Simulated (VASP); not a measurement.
Wanted: the native input for a VASP 6.6.1 run.

| Property | Result |
| --- | --- |
| Task | single point |
| Functional | PBE |
| Potentials or basis | VASP PAW PBE potentials, release 64 (Sb, Se) |
| Cutoff | 500 eV |
| k mesh | 4 × 4 × 4 |
| Occupations | gaussian, width 0.2 eV |
| Spin | no spin polarisation |
| Dipole correction | no |
| Further INCAR settings | ALGO = Normal; EDIFF = 1e-06; NBANDS = 26 |

The structure of SbSe5 lies in POSCAR:

```
SbSe5
1.0
   -3.9451563310      3.9451563310      2.7215351213
    3.9451563310     -3.9451563310      2.7215351213
    3.9451563310      3.9451563310     -2.7215351213
Sb Se
1 5
Direct
    0.5000000000      0.5000000000      0.0000000000
    0.5000000000      0.5000000000      0.5000000000
    0.0000000000      0.0000000000      0.5000000000
    0.5000000000      0.0000000000      0.0000000000
    0.0000000000      0.5000000000      0.0000000000
    0.0000000000      0.0000000000      0.0000000000
```

The cell was generated, and may not be a known phase.

The input as run:

INCAR

```
SYSTEM = SbSe5
  ALGO = Normal
  EDIFF = 1E-6
  ENCUT = 500
  GGA = PE
  GGA_COMPAT = .FALSE.
  ISIF = 2
  ISMEAR = 0
  LASPH = .TRUE.
  LCHARG = .FALSE.
  LREAL = .FALSE.
  LWAVE = .FALSE.
  NBANDS = 26
  NELM = 120
  PREC = Accurate
  SIGMA = 0.2
```

KPOINTS

```
k-points
0
G
  4 4 4
  0 0 0
```

Potentials or basis: VASP PAW PBE potentials, release 64 (Sb, Se).

The run is started by

```console
$ cat potpaw_PBE.64/Sb/POTCAR potpaw_PBE.64/Se/POTCAR > POTCAR
$ mpirun -np 1 vasp_std > vasp.out
```

Results of the run:

The pressure is -0.2 GPa and the band gap on the k mesh is zero (an odd number of electrons rules out a gap without spin polarisation).

Caveat: spin-orbit coupling is left out, which moves the levels of the heavy elements; an odd number of electrons without spin polarisation forces a metal; a magnetic or distorted state may lie lower.

It took 110 s on 1 thread of Intel Xeon 8481C, with other jobs on the host, peak memory 0.32 GiB.
